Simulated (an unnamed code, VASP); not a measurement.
## IrRh11: VASP beside the unnamed code

```
CELL_PARAMETERS angstrom
0.00000 5.69355 5.69355
3.79570 0.00000 3.79570
3.79570 3.79570 0.00000
ATOMIC_POSITIONS crystal
Ir 0.00000 0.00000 0.00000
Rh 0.00000 0.00000 0.50000
Rh 0.00000 0.50000 0.00000
Rh 0.00000 0.50000 0.50000
Rh 0.33007 0.00036 0.00036
Rh 0.33256 0.99924 0.50129
Rh 0.33256 0.50129 0.99924
Rh 0.33580 0.49871 0.49871
Rh 0.66993 0.99964 0.99964
Rh 0.66744 0.00076 0.49871
Rh 0.66744 0.49871 0.00076
Rh 0.66420 0.50129 0.50129
```

Alike in both runs: functional PBE; k mesh 2 × 3 × 3; no spin polarisation.

The unnamed code relaxed the structure, and its values are those at the end. VASP's run is a single point on that final structure, the one shown.

|  | VASP | unnamed code |
| --- | --- | --- |
| version | VASP 6.6.1 | unnamed code |
| potentials or method | VASP PAW PBE potentials, release 64 (Ir, Rh_pv), cutoff 400 eV | plane waves, PAW |
| occupations | methfessel-paxton of order 1, width 0.1 eV | methfessel-paxton of order 1 |
| valence electrons in the cell | 174 | 204 |

```tsv
	VASP	unnamed code	unnamed code less VASP
gap on the k mesh at the Fermi level (eV)	none	none	-
rms of the force components (eV/Å)	0.010	0.009	-0.0006
```

A gap of «none» marks a metal or a gap that the smearing closes. VASP's potentials hold 174 valence electrons a cell and the unnamed code's 204, so a difference there can come from the potentials and not from the codes.

The k mesh is coarse, so the values compare programs but aren't converged. Neither program's run includes spin-orbit coupling.
